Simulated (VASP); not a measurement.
Input of a VASP 6.6.1 run:

The input INCAR:

```
PREC = Accurate
ENCUT = 520
EDIFF = 1E-7
ISMEAR = 0
SIGMA = 0.1
LREAL = False
LASPH = True
NELM = 150
ALGO = Normal
ISIF = 2
LWAVE = False
LCHARG = True
ISPIN = 2
MAGMOM = 0 0 0 0 0 0 0 0 2
LORBIT = 11
LDIPOL = True
IDIPOL = 3
DIPOL = 0.5 0.5 0.246
GGA = PE
IVDW = 12
LELF = True
LVHAR = True
LVACPOTAV = True
NBANDS = 32
```

File KPOINTS:

```
regular mesh
0
Gamma
  6 6 1
```

The input POSCAR:

```
SiC8
1.0
    4.9313048819      0.0000000000      0.0000000000
   -2.4656524409      4.2706353015      0.0000000000
    0.0000000000      0.0000000000     17.4000331942
C Si
8 1
Direct
    0.3333333333      0.1666666667      0.2298865266
    0.3333333333      0.6666666667      0.2298865266
    0.8333333333      0.1666666667      0.2298865266
    0.8333333333      0.6666666667      0.2298865266
    0.1666666667      0.3333333333      0.2298846189
    0.1666666667      0.8333333333      0.2298846189
    0.6666666667      0.3333333333      0.2298846189
    0.6666666667      0.8333333333      0.2298846189
    0.3333333333      0.3333333333      0.3735644134
```

Potentials or basis: VASP PAW PBE potentials, release 64 (C, Si).

The run is started by

```console
$ cat potpaw_PBE.64/C/POTCAR potpaw_PBE.64/Si/POTCAR > POTCAR
$ mpirun -np 1 vasp_std > vasp.out
```

Problem. Predict the largest force.

Solution. 0.546 eV/Å.

Problem. Predict the net moment.

Solution. 1.86 μB per cell.

Forces on the atoms (eV/Å):
```
C    0.229 -0.210  0.402
C   -0.113  0.531 -0.052
C   -0.402 -0.208 -0.137
C    0.070  0.129 -0.144
C   -0.297  0.094  0.402
C    0.021 -0.452 -0.137
C    0.516  0.168 -0.052
C    0.077  0.125 -0.144
Si  -0.102 -0.177 -0.138
```

Caveat: a moment this small can come from the mesh or the smearing.

Run time: the PBE+D3(BJ) single point behind this (9 atoms in its input) needed 7.7 min (wall time) on one MPI rank of AMD EPYC 9R45 (Zen 5). The host was shared, so the time is rough.
